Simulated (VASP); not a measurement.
ZnS: single point with r2SCAN

Crystal: ZnS.

```
CELL_PARAMETERS angstrom
1.90363 1.09906 9.35413
-1.90363 1.09906 9.35413
0.00000 -2.19812 9.35413
ATOMIC_POSITIONS crystal
Zn 0.99998 0.99998 0.99998
Zn 0.22228 0.22228 0.22228
Zn 0.44458 0.44458 0.44458
S 0.08415 0.08415 0.08415
S 0.52872 0.52872 0.52872
S 0.30628 0.30628 0.30628
```

This cell differs from its parent crystal: all S atoms moved +0.025 Å, as atom 4 along Cartesian [0 0 1].

```yaml
Program: VASP 6.6.1
Task: single point
Functional: r2SCAN
Potentials_or_basis: VASP PAW PBE potentials, release 64 (Zn, S)
Cutoff: 520 eV
k_mesh: 6 × 6 × 6
Occupations: gaussian, width 0.05 eV
Spin: no spin polarisation
```

The pressure is 0.1 GPa and the largest force is 0.136 eV/Å. The band gap on the k mesh is 2.78 eV.

Forces in eV/Å, atoms in the order of the input:
```
Zn   0.000  0.000  0.135
Zn   0.000  0.000  0.136
Zn   0.000  0.000  0.134
S    0.000  0.000 -0.136
S    0.000  0.000 -0.134
S    0.000  0.000 -0.136
```

Stress tensor (GPa, compression positive):
```
 0.43  0.00  0.00
 0.00  0.43  0.00
 0.00  0.00 -0.54
```

Levels at points of the mesh, in eV from the valence-band top:
```csv
k point,band 24,band 25,band 26,band 27,band 28,band 29,band 30,band 31
"(0.00, 0.00, 0.00)",-0.68,-0.02,0.00,0.00,2.78,3.82,3.98,6.82
"(0.50, 0.00, 0.00)",-2.00,-1.99,-1.29,-0.94,3.76,4.31,4.50,5.32
"(0.50, 0.50, 0.00)",-1.86,-1.33,-1.32,-1.27,3.79,4.01,4.75,5.39
"(0.50, 0.50, 0.50)",-0.25,-0.25,-0.24,-0.24,3.65,3.84,4.00,6.76
```

Wall time 24 min on 1 thread of Intel(R) Xeon(R) 6975P-C (Granite Rapids) (shared host), peak memory 0.87 GiB.

Caveat: the cell differs from its parent crystal (all S atoms moved +0.025 Å, as atom 4 along Cartesian [0 0 1]); the PAW data sets were made with another functional, which shifts forces and pressure a little. A k mesh can miss the band edges.
